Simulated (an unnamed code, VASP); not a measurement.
One calculation of ZnCd3Te4, two programs

```
Zn Cd Te
1.0
     0.00000    3.18598   -3.18598
    -3.19913   -6.37976   -3.19378
    -6.39304    3.18945    3.18945
Zn Cd Te
1 3 4
Direct
  0.75093 0.50186 0.25041
  0.00149 0.00298 0.00561
  0.25054 0.50108 0.74890
  0.49639 0.99278 0.49372
  0.30627 0.61254 0.42129
  0.57254 0.14509 0.19168
  0.81148 0.62297 0.95182
  0.06035 0.12070 0.68656
```

Alike in both runs: functional PBEsol; k mesh 6 × 6 × 4; occupations gaussian, width 0.02 eV; no spin polarisation.

The unnamed code relaxed the structure, and its values are those at the end. VASP's run is a single point on that final structure, the one shown.

|  | VASP | unnamed code |
| --- | --- | --- |
| version | VASP 6.6.1 | unnamed code |
| potentials or method | VASP PAW PBE potentials, release 64 (Zn, Cd, Te) | scalar-relativistic, plane waves, PAW |
| plane-wave cutoff (eV) | 500 | 420 |
| valence electrons in the cell | 72 | 136 |

|  | VASP | unnamed code | unnamed code less VASP |
| --- | --- | --- | --- |
| gap on the k mesh at the Fermi level (eV) | 0.70 | 0.69 | -0.004 |
| least direct gap on the mesh (eV) | 0.70 | 0.69 | -0.004 |
| pressure (GPa) | 0.2 | 0.0 | -0.15 |

VASP's potentials were made for PBE, not for PBEsol, and the unnamed code warns of the same on its side. VASP's potentials hold 72 valence electrons a cell and the unnamed code's 136, so a difference there can come from the potentials and not from the codes.

Neither program's run includes spin-orbit coupling.

Run times:

|  | unnamed code | VASP |
| --- | --- | --- |
| wall time | 114 s | not given |
| run on | 4 threads | 1 core |
| processor | Intel Xeon Platinum 8375C (Ice Lake) | Intel Xeon 8259CL |
| launch command | `dft run input.yaml --threads 4 --pin off --max-ram 12288MiB --backend cpu --events-out ev --progress --plain --runs-dir out` | `mpirun -np 1 vasp_std > vasp.out` |

Each run was timed once on a host shared with other jobs, which can slow it. The unnamed code's time covers its whole relaxation, of 5 steps. The unnamed code was a development build.
